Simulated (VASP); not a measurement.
# Mo4HCS8 in VASP: further runs

Runs on Mo4HCS8. Level: PBE. Tasks: single point.

Everything below comes from runs of VASP 6.6.1. Logs are shortened: lines on timing, memory, paths and dates and some standing lists are left out, and cuts for length are marked.

## 1. The cell of the first run

The cell holds a slab with vacuum, 14 atoms: a = 6.360 Å, b = 6.360 Å, c = 14.150 Å, α = 90.00°, β = 90.00°, γ = 120.00°.

## 2. Single point, PBE, collinear spin, zero start

INCAR reads:

```
SYSTEM = Mo4HCS8
PREC     = Accurate       ! precision mode
ENCUT    = 520            ! plane-wave cutoff, eV
EDIFF    = 1E-6           ! SCF threshold, eV
ISMEAR   = -1             ! smearing method
SIGMA    = 0.05           ! smearing width, eV
LREAL    = .False.        ! projectors in reciprocal space
LASPH    = .True.         ! aspherical terms in the spheres
NELM     = 200            ! most SCF steps
ALGO     = Normal         ! electronic algorithm
ISIF     = 2              ! what is computed and relaxed
LWAVE    = .False.        ! write WAVECAR
LCHARG   = .False.        ! write CHGCAR
ISPIN    = 2              ! spin polarisation
MAGMOM   = 0 0 0 0 0 0 0 0 0 0 0 0 0 0 ! initial moments
LORBIT   = 11             ! projections on sites
LMAXMIX  = 4              ! l up to which the mixer works
GGA      = PE             ! functional
NBANDS   = 72             ! bands
GGA_COMPAT= .False.      
NELMDL   = -8
```

KPOINTS reads:

```
Automatic mesh
0
Gamma
  2 2 1
  0 0 0
```

POSCAR reads:

```
Mo4HCS8
1.0
    6.3600000000      0.0000000000      0.0000000000
   -3.1800000000      5.5079220000      0.0000000000
    0.0000000000      0.0000000000     14.1500000000
Mo S C H
4 8 1 1
Direct
   -0.0061463174     -0.0161360310      0.1769941343
    0.0050301105      0.4955872650      0.1783944170
    0.4997531253     -0.0043355734      0.1846849470
    0.4943935044      0.4955841786      0.1783967491
    0.2975181353      0.1658142581      0.2995097527
    0.3331504766      0.1569528399      0.0718603534
    0.3335253380      0.6632154558      0.2905909541
    0.3384635674      0.6730834242      0.0698454417
    0.8721130505      0.1658169814      0.2994973852
    0.8276448340      0.1569519321      0.0718592226
    0.8280258582      0.6522136661      0.2872752650
    0.8282030901      0.6525744192      0.0664590106
    0.0815760983      0.1593691777      0.3798321555
    0.1369934920      0.2702278645      0.4440933569
```

Potentials or basis: VASP PAW PBE potentials, release 64 (Mo_sv, S, C, H).

Command:

```console
cat potpaw_PBE.64/Mo_sv/POTCAR potpaw_PBE.64/S/POTCAR potpaw_PBE.64/C/POTCAR potpaw_PBE.64/H/POTCAR > POTCAR
mpirun -np 1 vasp_std > vasp.out
```

OUTCAR:

```text
SYSTEM = Mo4HCS8
   PREC = Accurate
   ENCUT = 520
   EDIFF = 1E-6
   ISMEAR = -1
   LREAL = .False.
   LASPH = .True.
   NELM = 200
   ISIF = 2
   ISPIN = 2
   LORBIT = 11
   GGA = PE
   NELMDL = -8

 ion  position               nearest neighbor table
   1  0.994  0.984  0.177-   6 2.39  10 2.39  11 2.40  12 2.40   9 2.42   5 2.42   2 3.14   4 3.14
                             3 3.18   3 3.18   4 3.22   2 3.22
   2  0.005  0.496  0.178-   8 2.40  10 2.40  11 2.40   7 2.41  12 2.43   9 2.51   4 3.11   1 3.14
                             3 3.16   3 3.20   1 3.22   4 3.25
   3  0.500  0.996  0.185-   7 2.37   8 2.41   6 2.41  10 2.41   9 2.62   5 2.62   2 3.16   4 3.16
                             1 3.18   1 3.18   4 3.20   2 3.20
   4  0.494  0.496  0.178-   8 2.40   6 2.40  11 2.40   7 2.41  12 2.43   5 2.51   2 3.11   1 3.14
                             3 3.16   3 3.20   1 3.22   2 3.25
   5  0.298  0.166  0.300-  13 1.77   1 2.42   4 2.51   3 2.62   9 2.71
   6  0.333  0.157  0.072-   1 2.39   4 2.40   3 2.41
   7  0.334  0.663  0.291-   3 2.37   4 2.41   2 2.41
   8  0.338  0.673  0.070-   2 2.40   4 2.40   3 2.41
   9  0.872  0.166  0.299-  13 1.77   1 2.42   2 2.51   3 2.62   5 2.71
  10  0.828  0.157  0.072-   1 2.39   2 2.40   3 2.41
  11  0.828  0.652  0.287-   4 2.40   2 2.40   1 2.40
  12  0.828  0.653  0.066-   1 2.40   2 2.43   4 2.43
  13  0.082  0.159  0.380-  14 1.10   9 1.77   5 1.77
  14  0.137  0.270  0.444-  13 1.10

  LATTYP: Found a hexagonal cell.
 ALAT       =     6.3600000000
 C/A-ratio  =     2.2248427673

  Lattice vectors:

 A1 = (   6.3600000000,   0.0000000000,   0.0000000000)
 A2 = (  -3.1800000000,   5.5079220000,   0.0000000000)
 A3 = (   0.0000000000,   0.0000000000,  14.1500000000)

Analysis of symmetry for initial positions (statically):
=====================================================================
 Subroutine PRICEL returns:
 Original cell was already a primitive cell.

 Routine SETGRP: Setting up the symmetry group for a
 hexagonal supercell.

 Subroutine GETGRP returns: Found  1 space group operations
 (whereof  1 operations were pure point group operations)
 out of a pool of 24 trial point group operations.

The static configuration has the point symmetry C_1 .

Analysis of symmetry for dynamics (positions and initial velocities):
=====================================================================
 Subroutine PRICEL returns:
 Original cell was already a primitive cell.

 Routine SETGRP: Setting up the symmetry group for a
 hexagonal supercell.

 Subroutine GETGRP returns: Found  1 space group operations
 (whereof  1 operations were pure point group operations)
 out of a pool of 24 trial point group operations.

The dynamic configuration has the point symmetry C_1 .

Analysis of structural, dynamic, and magnetic symmetry:
=====================================================================
 Subroutine PRICEL returns:
 Original cell was already a primitive cell.

 Routine SETGRP: Setting up the symmetry group for a
 hexagonal supercell.

 Subroutine GETGRP returns: Found  1 space group operations
 (whereof  1 operations were pure point group operations)
 out of a pool of 24 trial point group operations.

The overall configuration has the point symmetry C_1 .

 Subroutine INISYM returns: Found  1 space group operations
 (whereof  1 operations are pure point group operations),
 and found     1 'primitive' translations

----------------------------------------------------------------------------------------

                                     Primitive cell

  volume of cell :     495.6799

  direct lattice vectors                    reciprocal lattice vectors
     6.360000000  0.000000000  0.000000000     0.157232704  0.090778337  0.000000000
    -3.180000000  5.507922000  0.000000000     0.000000000  0.181556674  0.000000000
     0.000000000  0.000000000 14.150000000     0.000000000  0.000000000  0.070671378

  length of vectors
     6.360000000  6.360000374 14.150000000     0.181556685  0.181556674  0.070671378

  position of ions in fractional coordinates (direct lattice)
     0.993853683  0.983863969  0.176994134
     0.005030111  0.495587265  0.178394417
     0.499753125  0.995664427  0.184684947
     0.494393504  0.495584179  0.178396749
     0.297518135  0.165814258  0.299509753
     0.333150477  0.156952840  0.071860353
     0.333525338  0.663215456  0.290590954
     0.338463567  0.673083424  0.069845442
     0.872113050  0.165816981  0.299497385
     0.827644834  0.156951932  0.071859223
     0.828025858  0.652213666  0.287275265
     0.828203090  0.652574419  0.066459011
     0.081576098  0.159369178  0.379832155
     0.136993492  0.270227865  0.444093357

  ion indices of the primitive-cell ions
   primitive index   ion index
                 1           1
                 2           2
                 3           3
                 4           4
                 5           5
[... 57 lines left out ...]
   LASPH  =      T    aspherical Exc in radial PAW
   ENCUT  =  520.0 eV  38.22 Ry    6.18 a.u.  11.83 11.83 26.31*2*pi/ulx,y,z
   NELM   =    200;   NELMIN=  2; NELMDL= -8     # of ELM steps
   EDIFF  = 0.1E-05   stopping-criterion for ELM
   LREAL  =      F    real-space projection
   EDIFFG = 0.1E-04   stopping-criterion for IOM
   NSW    =      0    number of steps for IOM
   IBRION =     -1    ionic relax: 0-MD 1-quasi-New 2-CG
   NFREE  =      0    steps in history (QN), initial steepest desc. (CG)
   ISIF   =      2    stress and relaxation
   ISYM   =      2    0-nonsym 1-usesym 2-fastsym
   POTIM  = 0.5000    time-step for ionic-motion
   TEBEG  =    0.0;   TEEND  =   0.0 temperature during run
   PSTRESS=    0.0 pullay stress
   NELECT =     109.0000    total number of electrons
   NUPDOWN=      -1.0000    fix difference up-down
   EMIN   =  10.00;   EMAX   =-10.00  energy-range for DOS
   EFERMI =   0.00;   METHOD = LEGACY
   ISMEAR =    -1;   SIGMA  =   0.05  broadening in eV -4-tet -1-fermi 0-gaus
   EFERMI_NEDOS =   21; number of points for ismear=-14 and -15
   IALGO  =     38    algorithm
   IMIX   =      4    mixing-type and parameters
     AMIX     =   0.40;   BMIX     =  1.00
     AMIX_MAG =   1.60;   BMIX_MAG =  1.00
  volume/ion in A,a.u.               =      35.41       238.93
  Fermi-wavevector in a.u.,A,eV,Ry     =   0.988136  1.867306 13.284892  0.976412
  Thomas-Fermi vector in A             =   2.119640
   LORBIT       =     11    0 simple, 1 ext, 2 COOP (PROOUT), +10 PAW based schemes
   GGA     = PE    functional components
   LHFCALC =     F    Hartree Fock is set to
   AEXX    =    0.0000 exact exchange contribution
   IVDW    =     0    specifies the selected vdW correction
   LEPSILON=     F    determine dielectric tensor
   LRPA    =     F    only Hartree local field effects (RPA)
 spin polarized calculation
  energy-cutoff  :      520.00
  volume of cell :      495.68
 maximum number of plane-waves:     13368
 NGX is ok and might be reduce to    48
   NGX = 23   NGY = 23   NGZ = 53

 number of electron     109.0000002 magnetization      -0.0000015

 number of electron     109.0000002 magnetization       0.0000007

 Free energy of the ion-electron system (eV)
  ---------------------------------------------------
  ext. energy  EPLUGINS =         0.00000000
  ---------------------------------------------------
  free energy    TOTEN  =       -95.87709391 eV

  energy without entropy =      -95.87310106  energy(sigma->0) =      -95.87509749

 E-fermi :   0.8200     XC(G=0):  -5.6638

 val. band max:        0.5723712711   @ k =   0.5000  -0.0000   0.0000
 cond. band min:       1.0329777882   @ k =   0.0000   0.5000   0.0000
 fundamental gap:      0.4606065172
 Fermi energy:         0.8200255334

 spin component 1

 k-point     1 :       0.0000    0.0000    0.0000
  band No.  band energies     occupation
      1     -60.7760      1.00000
      2     -60.7464      1.00000
      3     -60.7405      1.00000
      4     -60.6839      1.00000
      5     -35.1235      1.00000
      6     -35.0902      1.00000
[... 265 lines left out ...]
     65       3.0328      0.00000
     66       3.2197      0.00000
 Fermi energy:         0.8200255334

 spin component 2

 k-point     1 :       0.0000    0.0000    0.0000
  band No.  band energies     occupation
      1     -60.7760      1.00000
      2     -60.7464      1.00000
      3     -60.7405      1.00000
      4     -60.6839      1.00000
      5     -35.1235      1.00000
      6     -35.0902      1.00000
[... 265 lines left out ...]
     65       3.0328      0.00000
     66       3.2197      0.00000
 [bands above 66 left out]

------------------------ aborting loop because EDIFF is reached ----------------------------------------

  FORCE on cell =-STRESS in cart. coord.  units (eV):
  Direction    XX          YY          ZZ          XY          YZ          ZX
  --------------------------------------------------------------------------------------
  -------------------------------------------------------------------------------------
  Total       -1.2118783      2.1148908     -0.2675668     -0.0005557      0.0253914      0.0006563
  in kB       -3.9171325      6.8359235     -0.8648512     -0.0017963      0.0820721      0.0021214
  external PRESSURE =       0.6846466 kB  Pullay stress =       0.0000000 kB

 VOLUME and BASIS-vectors are now :
 -----------------------------------------------------------------------------
  energy-cutoff  :      520.00
  volume of cell :      495.68
      direct lattice vectors                 reciprocal lattice vectors
     6.360000000  0.000000000  0.000000000     0.157232704  0.090778337  0.000000000
    -3.180000000  5.507922000  0.000000000     0.000000000  0.181556674  0.000000000
     0.000000000  0.000000000 14.150000000     0.000000000  0.000000000  0.070671378

 POSITION                                       TOTAL-FORCE (eV/Angst)
 -----------------------------------------------------------------------------------
      3.19222      5.41905      2.50447        -0.000026      0.011926     -0.010810
     -1.54398      2.72966      2.52428         0.011855      0.005330     -0.011108
      0.01222      5.48404      2.61329        -0.000144     -0.030791     -0.031668
      1.56839      2.72964      2.52431        -0.012133      0.005142     -0.011067
      1.36493      0.91329      4.23806        -0.053328      0.001541      0.057988
      1.61973      0.86448      1.01682        -0.002325     -0.003409      0.010255
      0.01220      3.65294      4.11186        -0.000081      0.008399     -0.013896
      0.01222      3.70729      0.98831         0.000002      0.000179      0.018355
      5.01934      0.91331      4.23789         0.053482      0.001484      0.058027
      4.76471      0.86448      1.01681         0.002251     -0.003428      0.010201
      3.19220      3.59234      4.06494         0.000032      0.007211     -0.010538
      3.19218      3.59433      0.94039         0.000160      0.000746      0.013210
      0.01203      0.87779      5.37463         0.000266     -0.007593     -0.089082
      0.01195      1.48839      6.28392        -0.000012      0.003260      0.010132
 -----------------------------------------------------------------------------------
    total drift:                                0.000200     -0.000025      0.000338

  FREE ENERGIE OF THE ION-ELECTRON SYSTEM (eV)
  ---------------------------------------------------
  free  energy   TOTEN  =       -95.8770939101 eV

  energy  without entropy=      -95.8731010627  energy(sigma->0) =      -95.87509749

 total charge

# of ion       s       p       d       tot
------------------------------------------
    1        2.291   6.219   3.990  12.499
    2        2.285   6.208   3.948  12.441
    3        2.263   6.169   3.968  12.400
    4        2.285   6.208   3.948  12.441
    5        1.331   2.349   0.000   3.680
    6        1.362   2.340   0.000   3.702
    7        1.366   2.351   0.000   3.717
    8        1.365   2.324   0.000   3.689
    9        1.331   2.349   0.000   3.680
   10        1.362   2.340   0.000   3.702
   11        1.364   2.342   0.000   3.706
   12        1.363   2.335   0.000   3.698
   13        0.871   1.561   0.000   2.432
   14        0.622   0.048   0.000   0.671
--------------------------------------------------
tot         21.462  45.143  15.854  82.459

 magnetization (x)

# of ion       s       p       d       tot
------------------------------------------
    1        0.000  -0.000  -0.000  -0.000
    2        0.000   0.000   0.000   0.000
    3       -0.000  -0.000  -0.000  -0.000
    4        0.000   0.000   0.000   0.000
    5        0.000   0.000   0.000   0.000
    6       -0.000   0.000   0.000  -0.000
    7       -0.000   0.000   0.000   0.000
    8       -0.000   0.000   0.000  -0.000
    9       -0.000   0.000   0.000   0.000
   10       -0.000   0.000   0.000   0.000
   11       -0.000   0.000   0.000   0.000
   12        0.000   0.000   0.000   0.000
   13        0.000  -0.000   0.000  -0.000
   14       -0.000  -0.000   0.000  -0.000
--------------------------------------------------
tot         -0.000   0.000  -0.000   0.000
```

Wall time 23 min (1 thread of Intel Xeon 8259CL, shared host); peak memory 0.85 GiB.

What came out:

| Property | Result |
| --- | --- |
| Free energy | -95.8771 eV |
| Largest force | 0.089 eV/Å |
| Net moment | 0.00 μB per cell |
| Valence electrons inside the program's atomic spheres | Mo 12.50, 12.44, 12.40 (each value once); S 3.68, 3.70, 3.72, 3.69, 3.71 (each value once); C 2.43; H 0.67 |

Forces on the atoms (eV/Å):
```
Mo   0.000  0.012 -0.011
Mo   0.012  0.005 -0.011
Mo   0.000 -0.031 -0.032
Mo  -0.012  0.005 -0.011
S   -0.053  0.002  0.058
S   -0.002 -0.003  0.010
S    0.000  0.008 -0.014
S    0.000  0.000  0.018
S    0.053  0.001  0.058
S    0.002 -0.003  0.010
S    0.000  0.007 -0.011
S    0.000  0.001  0.013
C    0.000 -0.008 -0.089
H    0.000  0.003  0.010
```

Caveat: the k points lie up to 0.57 Å⁻¹ apart.

(Part 1 of 2 ends here.)
